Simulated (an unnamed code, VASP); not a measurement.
## Two plane-wave programs on Ni

The input INCAR:

```
SYSTEM = Ni
ALGO = Normal
EDIFF = 1E-6
ENCUT = 520
GGA = CA
ISIF = 2
ISMEAR = -1
ISPIN = 2
LASPH = .TRUE.
LCHARG = .FALSE.
LMAXMIX = 4
LORBIT = 11
LREAL = .FALSE.
LWAVE = .FALSE.
MAGMOM = 0.629 0.629
NBANDS = 21
NELM = 150
PREC = Accurate
SIGMA = 0.05
```

Contents of KPOINTS:

```
k-points
0
G
  17 17 9
  0 0 0
```

Contents of POSCAR:

```
Ni
1.0
    2.4491995674      0.0000000000      0.0000000000
   -1.2245997837      2.1210690443      0.0000000000
    0.0000000000      0.0000000000      4.0250496962
Ni
2
Direct
    0.3333333333      0.6666666667      0.2500000000
    0.6666666667      0.3333333333      0.7500000000
```

Input for the unnamed code:

```yaml
crystal:
  lattice:
    - [2.4491995674, 0.0, 0.0]
    - [-1.2245997837, 2.1210690443, 0.0]
    - [0.0, 0.0, 4.0250496962]
  atoms:
    - { symbol: Ni, position: [0.3333333333, 0.6666666667, 0.25], spin: 0.629 }
    - { symbol: Ni, position: [0.6666666667, 0.3333333333, 0.75], spin: 0.629 }
hamiltonian:
  xc: lda
  pseudopotentials:
    kind: paw
    paw:
      Ni: "pseudopotentials/Ni.paw"
basis:
  ecutwfc: 420
  fft_grid_basis: typed
kpoints:
  mp_grid: { grid: [17, 17, 9], shift: [0, 0, 0] }
magnetization:
  spin_polarized: true
scf:
  occupations: { method: fermi_dirac, width: 0.05 }
  lower_state_search: "off"
output:
  stress: true
```

Alike in both runs: task single point; functional LDA; k mesh 17 × 17 × 9; occupations fermi-dirac, width 0.05 eV; collinear spin.

|  | VASP | unnamed code |
| --- | --- | --- |
| version | VASP 6.6.1 | unnamed code |
| potentials or method | VASP PAW LDA potentials, release 64 (Ni) | plane waves (420 eV) with PAW, scalar-relativistic |
| plane-wave cutoff (eV) | 520 | 420 |
| valence electrons in the cell | 20 | 36 |

|  | VASP | unnamed code | unnamed code less VASP |
| --- | --- | --- | --- |
| pressure (GPa) | -8.8 | -8.7 | +0.09 |
| traceless stress, the component that is largest in VASP (GPa) | -0.37 | -0.34 | +0.025 |
| net moment per atom (μB) | 0.60 | 0.63 | +0.027 |
| size of the moment on the site where the two differ most (μB) | 0.60 | 0.65 | +0.052 |

The unnamed code warns that its potentials were made for another functional, while VASP's fit it. LDA's correlation is that of Perdew and Zunger in VASP and of Perdew and Wang (1992) in the unnamed code. Site moments also hang on the region over which each program counts them. VASP's potentials hold 20 valence electrons a cell and the unnamed code's 36, so a difference there can come from the potentials and not from the codes.

Cost of the runs:

|  | unnamed code | VASP |
| --- | --- | --- |
| wall time | 4.2 s | not given |
| run on | 2 threads | 1 core |
| processor | Intel Xeon 6975P-C (Granite Rapids) | AMD EPYC 9R45 (Zen 5) |
| launch command | `dft run input.yaml --threads 2 --pin off --max-ram 5120MiB --backend cpu --events-out ev --progress --plain --runs-dir out` | `mpirun -np 1 vasp_std > vasp.out` |

Each run was timed once on a host shared with other jobs, which can slow it. A time includes anything else that the run computed. The unnamed code was a development build.
